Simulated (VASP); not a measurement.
Rh, 2 atoms in the cell. Symmetry: Fd-3m, No. 227, cubic system. The conventional cell has a = 5.513 Å, b = 5.513 Å, c = 5.513 Å, α = 90.00°, β = 90.00°, γ = 90.00°. Rh (site symmetry -43m) has 4 Rh at 2.39 Å within 3.2 Å. This isn't the form of Rh at room conditions, which is fcc.

```yaml
Program: VASP 6.6.1
Task: single point
Functional: PBE
Potentials_or_basis: VASP PAW PBE potentials, release 64 (Rh_pv)
Cutoff: 500 eV
k_mesh: 11 × 11 × 11
Occupations: fermi-dirac, width 0.08 eV
Spin: no spin polarisation
Dipole_correction: no
Further_INCAR_settings: ALGO = Normal; EDIFF = 1e-06; NBANDS = 22
```

Potentials or basis: VASP PAW PBE potentials, release 64 (Rh_pv).

Run with:

```sh
$ cat potpaw_PBE.64/Rh_pv/POTCAR > POTCAR
$ mpirun -np 1 vasp_std > vasp.out
```

Hardware: 1 thread of Intel(R) Xeon(R) Processor (Emerald Rapids), on a shared host.

Problem. Estimate the wall time of this run.

Solution. Wall time 22 s on 1 thread of Intel(R) Xeon(R) Processor (Emerald Rapids), on a shared host, peak memory 0.18 GiB. Counts: scf iterations 11, k points 56.
